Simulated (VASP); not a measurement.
A run of VASP 6.6.1 is set up as follows.

Contents of INCAR:

```
ALGO     = Normal         # electronic algorithm
EDIFF    = 1E-6           # SCF threshold, eV
ENCUT    = 600            # plane-wave cutoff, eV
GGA      = PE             # functional
GGA_COMPAT= False        
ISIF     = 2              # what is computed and relaxed
ISMEAR   = 0              # smearing method
LASPH    = True           # aspherical terms in the spheres
LCHARG   = True           # write CHGCAR
LELF     = True           # ELF
LREAL    = False          # projectors in reciprocal space
LVHAR    = True         
LWAVE    = False          # write WAVECAR
NBANDS   = 37             # bands
NELM     = 120            # most SCF steps
PREC     = Accurate       # precision mode
SIGMA    = 0.15           # smearing width, eV
```

KPOINTS

```
k-points
0
Gamma
  3 3 3
```

Contents of POSCAR:

```
K3TaO3
1.0
    3.0794957959      1.7779477280      3.8153566623
   -3.0794957959      1.7779477280      3.8153566623
    0.0000000000     -3.5558954522      3.8153566641
K Ta O
3 1 3
Direct
    0.7879261656      0.7879261656      0.7879261656
    0.2120738344      0.2120738344      0.2120738344
    0.0000000000      0.0000000000      0.0000000000
    0.5000000000      0.5000000000      0.5000000000
    0.5000000000      0.5000000000      0.0000000000
    0.0000000000      0.5000000000      0.5000000000
    0.5000000000      0.0000000000      0.5000000000
```

Potentials or basis: VASP PAW PBE potentials, release 64 (K_sv, Ta_pv, O).

Run with:

```console
$ cat potpaw_PBE.64/K_sv/POTCAR potpaw_PBE.64/Ta_pv/POTCAR potpaw_PBE.64/O/POTCAR > POTCAR
$ mpirun -np 1 vasp_std > vasp.out
```

**Question.** What does it give for the pressure?

**Answer.** 0.8 GPa.

**Question.** Predict the largest force.

**Answer.** 0.057 eV/Å.

**Question.** What does it give for the band gap on the k mesh?

**Answer.** Zero (bands 28 and 29 overlap by 0.74 eV).

Forces in eV/Å, atoms in the order of the input:
```
K    0.000  0.000  0.057
K    0.000  0.000 -0.057
K    0.000  0.000  0.000
Ta   0.000  0.000  0.000
O    0.000  0.000  0.000
O    0.000  0.000  0.000
O    0.000  0.000  0.000
```

Caveat: the k points lie up to 0.43 Å⁻¹ apart, too coarse for converged energies and pressures of a metal; spin-orbit coupling is left out, which moves the levels of the heavy elements.

Time and hardware: the PBE single point behind this (7 atoms in its input) took 60 s on one MPI rank of Intel Xeon (Emerald Rapids). The host was shared with other jobs, which can slow a run.
